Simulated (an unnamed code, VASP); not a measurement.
Two plane-wave programs on MoS2

File POSCAR:

```
MoS2
1.0
    3.1840155185      0.0000000000      0.0000000000
   -1.5920077592      2.7574383250      0.0000000000
    0.0000000000      0.0000000000     28.3873198000
Mo S
3 6
Direct
    0.3333333333      0.6666666667      0.2281647700
    0.3333333333      0.6666666667      0.7718352300
    0.6666666667      0.3333333333      0.0000000000
    0.6666666667      0.3333333333      0.1734930900
    0.6666666667      0.3333333333      0.7171875100
    0.3333333333      0.6666666667      0.9453341200
    0.6666666667      0.3333333333      0.2828124900
    0.6666666667      0.3333333333      0.8265069100
    0.3333333333      0.6666666667      0.0546658800
```

File INCAR.step1:

```
SYSTEM = MoS2
ALGO = Normal
EDIFF = 1E-5
ENCUT = 520
GGA = PE
ISIF = 2
ISMEAR = 0
KPAR = 4
LASPH = .True.
LCHARG = .False.
LREAL = .False.
LWAVE = .True.
NBANDS = 49
NELM = 60
PREC = Accurate
SIGMA = 0.01
```

File INCAR.step2:

```
SYSTEM = MoS2
AEXX = 0.25
ALGO = Normal
EDIFF = 1E-6
ENCUT = 520
GGA = PE
ISIF = 2
ISMEAR = 0
ISTART = 1
KPAR = 4
LASPH = .True.
LCHARG = .False.
LHFCALC = .True.
LREAL = .False.
LWAVE = .False.
NBANDS = 49
NELM = 60
PREC = Accurate
PRECFOCK = Fast
SIGMA = 0.01
```

Contents of KPOINTS:

```
k-points
0
Gamma
  6 6 1
  0 0 0
```

File input:

```
crystal:
  lattice:
    - [3.1840155185, 0.0, 0.0]
    - [-1.5920077592, 2.757438325, 0.0]
    - [0.0, 0.0, 28.3873198]
  atoms:
    - { symbol: Mo, position: [0.3333333333, 0.6666666667, 0.22816477] }
    - { symbol: Mo, position: [0.3333333333, 0.6666666667, 0.77183523] }
    - { symbol: Mo, position: [0.6666666667, 0.3333333333, 0.0] }
    - { symbol: S, position: [0.6666666667, 0.3333333333, 0.17349309] }
    - { symbol: S, position: [0.6666666667, 0.3333333333, 0.71718751] }
    - { symbol: S, position: [0.3333333333, 0.6666666667, 0.94533412] }
    - { symbol: S, position: [0.6666666667, 0.3333333333, 0.28281249] }
    - { symbol: S, position: [0.6666666667, 0.3333333333, 0.82650691] }
    - { symbol: S, position: [0.3333333333, 0.6666666667, 0.05466588] }
kpoints:
  mp_grid: { grid: [6, 6, 1] }
  band_path:
    path:
      - [0.0, 0.0, 0.0]
      - [0.5, 0.0, 0.0]
      - [0.3333333333, 0.3333333333, 0.0]
      - [0.0, 0.0, 0.5]
      - [0.5, 0.0, 0.5]
      - [0.3333333333, 0.3333333333, 0.5]
    npoints: 1
hamiltonian:
  xc: pbe0
scf:
  occupations: { method: fixed }
  n_extra_bands: 6
output:
  forces: true
  stress: true
  eigenvalues: true
```

Alike in both runs: functional PBE0; k mesh 6 × 6 × 1; no spin polarisation.

|  | VASP | unnamed code |
| --- | --- | --- |
| version | VASP 6.6.1 | unnamed code |
| potentials or method | VASP PAW PBE potentials, release 64 (Mo_sv, S) | unnamed-code PAW |
| plane-wave cutoff (eV) | 520 | 420 |
| occupations | gaussian, width 0.01 eV | fixed |
| valence electrons in the cell | 78 | 78 |
| task | single point | band structure |

The unnamed code gave:

| Quantity | Value |
| --- | --- |
| gap on the k mesh at the Fermi level (eV) | 2.32 |
| least direct gap on the mesh (eV) | 2.74 |
| rms of the force components (eV/Å) | 0.149 |

Question: What did VASP give for the same quantities?

Answer: gap on the k mesh at the Fermi level (eV): 2.37; least direct gap on the mesh (eV): 2.78; rms of the force components (eV/Å): 0.162.

Atom by atom the forces differ by 0.012 eV/Å (rms over components).

Time and hardware:

- unnamed code: 39 s of wall time on 1 NVIDIA H100 GPU, with 2 threads of an AMD EPYC 7R13 (Zen 3).

Each time is that of a single run on a shared host, so it is rough. A time includes anything else that the run computed. The unnamed code was a development build.
